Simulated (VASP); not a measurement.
# BaLiF3 (Pm-3m) in VASP: single point with LDA

Aim: the single point of BaLiF3 with LDA.

All numbers are computed with VASP 6.6.1; they aren't measurements. Logs are shortened: lines on timing, memory, paths and dates and some standing lists are left out, and cuts for length are marked.

## Step 1: The cell of the first run

It takes space group Pm-3m (No. 221, cubic). The conventional cell has a = 3.888 Å, b = 3.888 Å, c = 3.888 Å, α = 90.00°, β = 90.00°, γ = 90.00°. Ba (site symmetry m-3m) has 12 F at 2.75 Å and 8 Li at 3.37 Å within 3.6 Å. Li (site symmetry m-3m) has 6 F at 1.94 Å within 2.6 Å. F (site symmetry 4/mmm) has 2 Li at 1.94 Å within 2.6 Å.

## Step 2: Single point, LDA

Input file INCAR:

```
SYSTEM = BaLiF3
ALGO     = Normal         ! electronic algorithm
EDIFF    = 1E-6           ! SCF threshold, eV
ENCUT    = 750            ! plane-wave cutoff, eV
GGA      = CA             ! functional
GGA_COMPAT= .False.      
ISIF     = 2              ! what is computed and relaxed
ISMEAR   = 0              ! smearing method
LASPH    = .True.         ! aspherical terms in the spheres
LCHARG   = .False.        ! write CHGCAR
LREAL    = .False.        ! projectors in reciprocal space
LWAVE    = .False.        ! write WAVECAR
NBANDS   = 25             ! bands
NELM     = 120            ! most SCF steps
PREC     = Accurate       ! precision mode
SIGMA    = 0.02           ! smearing width, eV
```

Input file KPOINTS:

```
k-points
0
Gamma
  6 6 6
  0 0 0
```

Input file POSCAR:

```
BaLiF3
1.0
    3.8879961879      0.0000000000      0.0000000000
    0.0000000000      3.8879961879      0.0000000000
    0.0000000000      0.0000000000      3.8879961879
Ba Li F
1 1 3
Direct
    0.0000000000      0.0000000000      0.0000000000
    0.5000000000      0.5000000000      0.5000000000
    0.0000000000      0.5000000000      0.5000000000
    0.5000000000      0.5000000000      0.0000000000
    0.5000000000      0.0000000000      0.5000000000
```

Potentials or basis: VASP PAW LDA potentials, release 64 (Ba_sv, Li_sv, F).

Run with:

```bash
$ cat potpaw_LDA.64/Ba_sv/POTCAR potpaw_LDA.64/Li_sv/POTCAR potpaw_LDA.64/F/POTCAR > POTCAR
$ mpirun -np 1 vasp_std > vasp.out
```

OUTCAR:

```text
SYSTEM = BaLiF3
   EDIFF = 1E-6
   ENCUT = 750
   GGA = CA
   ISIF = 2
   ISMEAR = 0
   LASPH = .True.
   LREAL = .False.
   NELM = 120
   PREC = Accurate

 ion  position               nearest neighbor table
   1  0.000  0.000  0.000-   3 2.75   4 2.75   5 2.75   3 2.75   5 2.75   3 2.75   4 2.75   3 2.75
                             4 2.75   5 2.75   5 2.75   4 2.75   2 3.37   2 3.37   2 3.37   2 3.37
   2  0.500  0.500  0.500-   3 1.94   4 1.94   5 1.94   4 1.94   5 1.94   3 1.94   1 3.37   1 3.37
                             1 3.37   1 3.37   1 3.37   1 3.37   1 3.37   1 3.37
   3  0.000  0.500  0.500-   2 1.94   2 1.94   1 2.75   1 2.75   1 2.75   1 2.75
   4  0.500  0.500  0.000-   2 1.94   2 1.94   1 2.75   1 2.75   1 2.75   1 2.75
   5  0.500  0.000  0.500-   2 1.94   2 1.94   1 2.75   1 2.75   1 2.75   1 2.75

  LATTYP: Found a simple cubic cell.
 ALAT       =     3.8879961879

  Lattice vectors:

 A1 = (   3.8879961879,   0.0000000000,   0.0000000000)
 A2 = (   0.0000000000,   3.8879961879,   0.0000000000)
 A3 = (   0.0000000000,   0.0000000000,   3.8879961879)

Analysis of symmetry for initial positions (statically):
=====================================================================
 Subroutine PRICEL returns:
 Original cell was already a primitive cell.

 Routine SETGRP: Setting up the symmetry group for a
 simple cubic supercell.

 Subroutine GETGRP returns: Found 48 space group operations
 (whereof 48 operations were pure point group operations)
 out of a pool of 48 trial point group operations.

The static configuration has the point symmetry O_h .

Analysis of symmetry for dynamics (positions and initial velocities):
=====================================================================
 Subroutine PRICEL returns:
 Original cell was already a primitive cell.

 Routine SETGRP: Setting up the symmetry group for a
 simple cubic supercell.

 Subroutine GETGRP returns: Found 48 space group operations
 (whereof 48 operations were pure point group operations)
 out of a pool of 48 trial point group operations.

The dynamic configuration has the point symmetry O_h .

 Subroutine INISYM returns: Found 48 space group operations
 (whereof 48 operations are pure point group operations),
 and found     1 'primitive' translations

----------------------------------------------------------------------------------------

                                     Primitive cell

  volume of cell :      58.7730

  direct lattice vectors                    reciprocal lattice vectors
     3.887996188  0.000000000  0.000000000     0.257201898  0.000000000  0.000000000
     0.000000000  3.887996188  0.000000000     0.000000000  0.257201898  0.000000000
     0.000000000  0.000000000  3.887996188     0.000000000  0.000000000  0.257201898

  length of vectors
     3.887996188  3.887996188  3.887996188     0.257201898  0.257201898  0.257201898

  position of ions in fractional coordinates (direct lattice)
     0.000000000  0.000000000  0.000000000
     0.500000000  0.500000000  0.500000000
     0.000000000  0.500000000  0.500000000
     0.500000000  0.500000000  0.000000000
     0.500000000  0.000000000  0.500000000

  ion indices of the primitive-cell ions
   primitive index   ion index
                 1           1
                 2           2
                 3           3
                 4           4
                 5           5

----------------------------------------------------------------------------------------

 KPOINTS: k-points

Automatic generation of k-mesh.
 Grid dimensions read from file:
 generate k-points for:    6    6    6

 Generating k-lattice:

  Cartesian coordinates                     Fractional coordinates (reciprocal lattice)
     0.042866983  0.000000000  0.000000000     0.166666667  0.000000000  0.000000000
     0.000000000  0.042866983  0.000000000     0.000000000  0.166666667  0.000000000
     0.000000000  0.000000000  0.042866983     0.000000000  0.000000000  0.166666667

  Length of vectors
     0.042866983  0.042866983  0.042866983

  Shift w.r.t. Gamma in fractional coordinates (k-lattice)
     0.000000000  0.000000000  0.000000000

 Subroutine IBZKPT returns following result:
 ===========================================

 Found     20 irreducible k-points:

 Following reciprocal coordinates:
            Coordinates               Weight
  0.000000  0.000000  0.000000      1.000000
  0.166667  0.000000  0.000000      6.000000
  0.333333  0.000000  0.000000      6.000000
  0.500000  0.000000  0.000000      3.000000
  0.166667  0.166667  0.000000     12.000000
  0.333333  0.166667  0.000000     24.000000
[... 12 lines left out ...]
  0.500000  0.500000  0.333333      6.000000
  0.500000  0.500000  0.500000      1.000000
   k-points           NKPTS =     20   k-points in BZ     NKDIM =     20   number of bands    NBANDS=     25
   number of dos      NEDOS =    301   number of ions     NIONS =      5
   total plane-waves  NPLWV =  46656
   dimension x,y,z NGX =    36 NGY =   36 NGZ =   36
   dimension x,y,z NGXF=    72 NGYF=   72 NGZF=   72
   ions per type =               1   1   3
   NGX,Y,Z   is equivalent  to a cutoff of  15.39, 15.39, 15.39 a.u.
   NGXF,Y,Z  is equivalent  to a cutoff of  30.79, 30.79, 30.79 a.u.
 SYSTEM =  BaLiF3
   PREC   = accura    normal or accurate (medium, high low for compatibility)
   ISTART =      0    job   : 0-new  1-cont  2-samecut
   ICHARG =      2    charge: 1-file 2-atom 10-const
   ISPIN  =      1    spin polarized calculation?
   LNONCOLLINEAR =      F non collinear calculations
   LSORBIT =      F    spin-orbit coupling
   LASPH  =      T    aspherical Exc in radial PAW
   ENCUT  =  750.0 eV  55.12 Ry    7.42 a.u.   8.68  8.68  8.68*2*pi/ulx,y,z
   NELM   =    120;   NELMIN=  2; NELMDL= -5     # of ELM steps
   EDIFF  = 0.1E-05   stopping-criterion for ELM
   LREAL  =      F    real-space projection
   EDIFFG = 0.1E-04   stopping-criterion for IOM
   NSW    =      0    number of steps for IOM
   IBRION =     -1    ionic relax: 0-MD 1-quasi-New 2-CG
   NFREE  =      0    steps in history (QN), initial steepest desc. (CG)
   ISIF   =      2    stress and relaxation
   ISYM   =      2    0-nonsym 1-usesym 2-fastsym
   POTIM  = 0.5000    time-step for ionic-motion
   TEBEG  =    0.0;   TEEND  =   0.0 temperature during run
   PSTRESS=    0.0 pullay stress
   NELECT =      34.0000    total number of electrons
   NUPDOWN=      -1.0000    fix difference up-down
   EMIN   =  10.00;   EMAX   =-10.00  energy-range for DOS
   EFERMI =   0.00;   METHOD = LEGACY
   ISMEAR =     0;   SIGMA  =   0.02  broadening in eV -4-tet -1-fermi 0-gaus
   EFERMI_NEDOS =   21; number of points for ismear=-14 and -15
   IALGO  =     38    algorithm
   IMIX   =      4    mixing-type and parameters
     AMIX     =   0.40;   BMIX     =  1.00
     AMIX_MAG =   1.60;   BMIX_MAG =  1.00
  volume/ion in A,a.u.               =      11.75        79.32
  Fermi-wavevector in a.u.,A,eV,Ry     =   1.364087  2.577750 25.316803  1.860733
  Thomas-Fermi vector in A             =   2.490433
   LORBIT       =      0    0 simple, 1 ext, 2 COOP (PROOUT), +10 PAW based schemes
   GGA     = CA    functional components
   LHFCALC =     F    Hartree Fock is set to
   AEXX    =    0.0000 exact exchange contribution
   IVDW    =     0    specifies the selected vdW correction
   LEPSILON=     F    determine dielectric tensor
   LRPA    =     F    only Hartree local field effects (RPA)
 non-spin polarized calculation
 Gauss-broadening in eV      SIGMA  =   0.02
  energy-cutoff  :      750.00
  volume of cell :       58.77
 maximum number of plane-waves:      2800
 NGX is ok and might be reduce to    36

 number of electron      34.0000016 magnetization

 Free energy of the ion-electron system (eV)
  ---------------------------------------------------
  ext. energy  EPLUGINS =         0.00000000
  ---------------------------------------------------
  free energy    TOTEN  =       -29.29218233 eV

  energy without entropy =      -29.29218233  energy(sigma->0) =      -29.29218233

 E-fermi :  -0.2461     XC(G=0): -11.1233

 val. band max:       -0.3834273044   @ k =   0.0000   0.0000   0.0000
 cond. band min:       6.1913804345   @ k =   0.0000   0.0000   0.0000
 fundamental gap:      6.5748077389
 Fermi energy:        -0.2461110389

 k-point     1 :       0.0000    0.0000    0.0000
  band No.  band energies     occupation
      1     -39.9017      2.00000
      2     -23.6601      2.00000
      3     -19.7099      2.00000
      4     -19.3497      2.00000
      5     -19.3497      2.00000
      6      -8.6561      2.00000
[... 17 lines left out ...]
     24      16.9485      0.00000
     25      16.9485      0.00000

 k-point     2 :       0.1667    0.0000    0.0000
  band No.  band energies     occupation
      1     -39.9010      2.00000
      2     -23.6025      2.00000
      3     -19.7625      2.00000
      4     -19.4122      2.00000
      5     -19.3447      2.00000
      6      -8.6137      2.00000
[... 17 lines left out ...]
     24      16.1964      0.00000
     25      17.1362      0.00000

 k-point     3 :       0.3333    0.0000    0.0000
  band No.  band energies     occupation
      1     -39.8997      2.00000
      2     -23.4789      2.00000
      3     -19.9142      2.00000
      4     -19.4975      2.00000
      5     -19.3346      2.00000
      6      -8.5313      2.00000
[... 440 lines left out ...]
 k-point    19 :       0.5000    0.5000    0.3333
  band No.  band energies     occupation
      1     -39.8947      2.00000
      2     -23.1701      2.00000
      3     -19.6843      2.00000
      4     -19.6843      2.00000
      5     -19.6578      2.00000
      6      -9.3242      2.00000
[... 17 lines left out ...]
     24      15.6314      0.00000
     25      15.8712      0.00000

 k-point    20 :       0.5000    0.5000    0.5000
  band No.  band energies     occupation
      1     -39.8941      2.00000
      2     -23.1472      2.00000
      3     -19.6685      2.00000
      4     -19.6685      2.00000
      5     -19.6685      2.00000
      6      -9.4432      2.00000
[... 17 lines left out ...]
     24      16.2435      0.00000
     25      16.3636      0.00000

------------------------ aborting loop because EDIFF is reached ----------------------------------------

  FORCE on cell =-STRESS in cart. coord.  units (eV):
  Direction    XX          YY          ZZ          XY          YZ          ZX
  --------------------------------------------------------------------------------------
  -------------------------------------------------------------------------------------
  Total        0.4410931      0.4410931      0.4410931      0.0000000      0.0000000     -0.0000000
  in kB       12.0243993     12.0243993     12.0243993      0.0000000      0.0000000     -0.0000000
  external PRESSURE =      12.0243993 kB  Pullay stress =       0.0000000 kB

 VOLUME and BASIS-vectors are now :
 -----------------------------------------------------------------------------
  energy-cutoff  :      750.00
  volume of cell :       58.77
      direct lattice vectors                 reciprocal lattice vectors
     3.887996188  0.000000000  0.000000000     0.257201898  0.000000000  0.000000000
     0.000000000  3.887996188  0.000000000     0.000000000  0.257201898  0.000000000
     0.000000000  0.000000000  3.887996188     0.000000000  0.000000000  0.257201898

 POSITION                                       TOTAL-FORCE (eV/Angst)
 -----------------------------------------------------------------------------------
      0.00000      0.00000      0.00000         0.000000      0.000000      0.000000
      1.94400      1.94400      1.94400         0.000000      0.000000      0.000000
      0.00000      1.94400      1.94400         0.000000      0.000000      0.000000
      1.94400      1.94400      0.00000         0.000000      0.000000      0.000000
      1.94400      0.00000      1.94400         0.000000      0.000000      0.000000
 -----------------------------------------------------------------------------------
    total drift:                                0.000000      0.000000      0.000000

  FREE ENERGIE OF THE ION-ELECTRON SYSTEM (eV)
  ---------------------------------------------------
  free  energy   TOTEN  =       -29.2921823262 eV

  energy  without entropy=      -29.2921823262  energy(sigma->0) =      -29.29218233
```

It took 43 s on 1 thread of Intel Xeon (Emerald Rapids), shared host; peak memory 0.2 GiB.

What came out:

```yaml
Free_energy: -29.2922 eV
Pressure: 1.2 GPa
Band_gap_on_the_k_mesh: 6.57 eV
```

Levels at points of the mesh, in eV from the valence-band top:
```tsv
k point	band 14	band 15	band 16	band 17	band 18	band 19	band 20	band 21
(0.00, 0.00, 0.00)	-0.99	0.00	0.00	0.00	6.57	6.57	8.61	10.13
(0.50, 0.00, 0.00)	-0.85	-0.85	-0.59	-0.59	8.22	8.92	10.64	11.25
(0.50, 0.50, 0.00)	-0.62	-0.62	-0.29	-0.27	9.20	9.47	11.27	11.27
(0.50, 0.50, 0.50)	-0.28	-0.21	-0.21	-0.21	8.22	8.22	8.22	12.57
```

Caveat: spin-orbit coupling is left out, which moves the levels of the heavy elements.
